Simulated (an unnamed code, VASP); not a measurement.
# Al2O3: VASP beside the unnamed code

```xyz
5
Lattice="1.5036 0.8681 5.7828 -1.5036 0.8681 5.7828 0.0000 -1.7362 5.7828" Properties=species:S:1:pos:R:3 pbc="T T T"
Al    0.0000    0.0000   13.7926
Al    0.0000    0.0000    5.3221
O     0.0000    0.0000   16.8598
O     0.0000    0.0000    7.2496
O     0.0000    0.0000    3.3566
```

Alike in both runs: task single point; functional PBE; k mesh 9 × 9 × 9; occupations gaussian, width 0.05 eV; no spin polarisation.

|  | VASP | unnamed code |
| --- | --- | --- |
| version | VASP 6.6.1 | unnamed code |
| potentials or method | VASP PAW PBE potentials, release 64 (Al, O), cutoff 600 eV | scalar-relativistic, plane waves, PAW |
| valence electrons in the cell | 24 | 24 |

```csv
,VASP,unnamed code,unnamed code less VASP
gap on the k mesh at the Fermi level (eV),3.83,3.84,+0.005
least direct gap on the mesh (eV),3.83,3.84,+0.005
pressure (GPa),7.3,7.6,+0.27
"traceless stress, the component that is largest in VASP (GPa)",-3.36,-3.33,+0.028
rms of the force components (eV/Å),1.431,1.431,-0.0001
```

Atom by atom the forces differ by 0.003 eV/Å (rms over components). With one functional, cell and mesh, what is left measures potentials, basis and numerics.

Time and hardware:

- unnamed code: 7.7 s of wall time on 1 thread of an Intel Xeon Platinum 8259CL (Skylake/Cascade Lake), started by `dft run input.yaml --threads 1 --pin off --max-ram 2048MiB --backend cpu --events-out ev --progress --plain --runs-dir out`.

Each time is that of a single run on a shared host, so it is rough. A time includes anything else that the run computed. The unnamed code was a development build. These times show the scale of the cost.
